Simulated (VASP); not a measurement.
Input of a VASP 6.6.1 run:

File INCAR:

```
SYSTEM = YbB2
  ALGO = Normal
  EDIFF = 1E-7
  ENCUT = 520
  GGA = PE
  ISIF = 2
  ISMEAR = 0
  ISPIN = 2
  LASPH = .True.
  LCHARG = .False.
  LMAXMIX = 6
  LORBIT = 11
  LREAL = .False.
  LWAVE = .False.
  MAGMOM = 1 0 0
  NBANDS = 26
  NELM = 150
  PREC = Accurate
  SIGMA = 0.1
```

KPOINTS

```
k-points
0
Gamma
  8 8 6
  0 0 0
```

Contents of POSCAR:

```
YbB2
1.0
    3.2503000000      0.0000000000      0.0000000000
   -1.6251500000      2.8148423699      0.0000000000
    0.0000000000      0.0000000000      3.7315000000
Yb B
1 2
Direct
    0.0000000000      0.0000000000      0.0000000000
    0.6666666667      0.3333333333      0.5000000000
    0.3333333333      0.6666666667      0.5000000000
```

Potentials or basis: VASP PAW PBE potentials, release 64 (Yb, B).

Launch:

```bash
$ cat potpaw_PBE.64/Yb/POTCAR potpaw_PBE.64/B/POTCAR > POTCAR
$ mpirun -np 1 vasp_std > vasp.out
```

Predict the pressure.

2.7 GPa.

Estimate the net moment.

-0.01 μB per cell.

Stress tensor (GPa, compression positive):
```
-0.18  0.00  0.00
 0.00 -0.18  0.00
 0.00  0.00  8.31
```

Caveat: the stress differs along the axes, from -0 to 8 GPa. The state reached can hang on the start; a lower one may exist.

Timing: the PBE single point behind this (3 atoms in its input) needed 1.9 min (wall time) on one MPI rank of Intel Xeon 6975P-C (Granite Rapids). The host was shared with other jobs.
